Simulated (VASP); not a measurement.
Wanted: the native input for a VASP 6.6.1 run.

* Task: single point
* Functional: PBE
* Potentials or basis: VASP PAW PBE potentials, release 64 (Ta_pv, C)
* Cutoff: 600 eV
* k mesh: 4 × 4 × 4
* Occupations: gaussian, width 0.1 eV
* Spin: no spin polarisation
* Dipole correction: no
* Further INCAR settings: ALGO = Normal; EDIFF = 1e-06; NBANDS = 28

The structure of TaC2 lies in POSCAR:

```
TaC2
1.0
    0.0000000000      3.5664728900      3.5664728900
    3.5664728900      0.0000000000      3.5664728900
    3.5664728900      3.5664728900      0.0000000000
Ta C
2 4
Direct
    0.5000000000      0.5000000000      0.5000000000
    0.7500000000      0.7500000000      0.7500000000
    0.1250000000      0.1250000000      0.1250000000
    0.6250000000      0.1250000000      0.1250000000
    0.1250000000      0.1250000000      0.6250000000
    0.1250000000      0.6250000000      0.1250000000
```

The cell was generated, and may not be a known phase.

One way to write it, as run:

INCAR

```
SYSTEM = TaC2
PREC = Accurate ; ENCUT = 600
EDIFF = 1E-6 ; ISMEAR = 0
SIGMA = 0.1 ; LREAL = .False.
LASPH = .True. ; NELM = 120
ALGO = Normal ; ISIF = 2
LWAVE = .False. ; LCHARG = .False.
GGA = PE ; NBANDS = 28
GGA_COMPAT = .False.
```

KPOINTS

```
Automatic mesh
0
Gamma
  4 4 4
  0 0 0
```

Potentials or basis: VASP PAW PBE potentials, release 64 (Ta_pv, C).

Run with:

```bash
$ cat potpaw_PBE.64/Ta_pv/POTCAR potpaw_PBE.64/C/POTCAR > POTCAR
$ mpirun -np 1 vasp_std > vasp.out
```

It gave:

```yaml
Pressure: -37.8 GPa
Band_gap_on_the_k_mesh: zero (bands 19 and 20 overlap by 0.33 eV)
```

Caveat: the k points lie up to 0.38 Å⁻¹ apart; spin-orbit coupling is left out, which moves the levels of the heavy elements.

Run time: 38 s on 1 thread of Intel Xeon 8481C, with other jobs on the host, peak memory 0.24 GiB.
